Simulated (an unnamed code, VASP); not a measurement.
One calculation of Ga3Se, two programs

```
Se Ga
1.0
     4.43246    0.00000    0.00000
     0.00000    4.43246    0.00000
     0.00000    0.00000    4.43246
Se Ga
1 3
Cartesian
  0.0000 0.0000 0.0000
  2.2162 2.2162 0.0000
  2.2162 0.0000 2.2162
  0.0000 2.2162 2.2162
```

Alike in both runs: task single point; functional PBE-based screened hybrid with a share of 0.1 of exact exchange and HFSCREEN = 0.2078699; k mesh 4 × 4 × 4; occupations fermi-dirac, width 0.05 eV; no spin polarisation.

|  | VASP | unnamed code |
| --- | --- | --- |
| version | VASP 6.6.1 | unnamed code |
| potentials or method | VASP PAW PBE potentials, release 64 (Se, Ga_d) | unnamed-code PAW |
| plane-wave cutoff (eV) | 520 | 420 |
| valence electrons in the cell | 45 | 55 |

|  | VASP | unnamed code | unnamed code less VASP |
| --- | --- | --- | --- |
| gap on the k mesh at the Fermi level (eV) | none | none | - |
| pressure (GPa) | -0.4 | -0.4 | -0.08 |

VASP's potentials were made for PBE, not for PBE-based screened hybrid. A gap of «none» marks a metal or a gap that the smearing closes. VASP's potentials hold 45 valence electrons a cell and the unnamed code's 55, so a difference there can come from the potentials and not from the codes.

Time and hardware:

- unnamed code: 62 s of wall time on 2 threads of an Intel Xeon at 2.5 GHz (Skylake/Cascade Lake), started by `dft run input.yaml --threads 2 --pin off --max-ram 5632MiB --backend cpu --events-out ev --progress --plain --runs-dir out`.

Each run was timed once on a shared host, so it is rough. A time includes anything else that the run computed. The unnamed code was a development build.
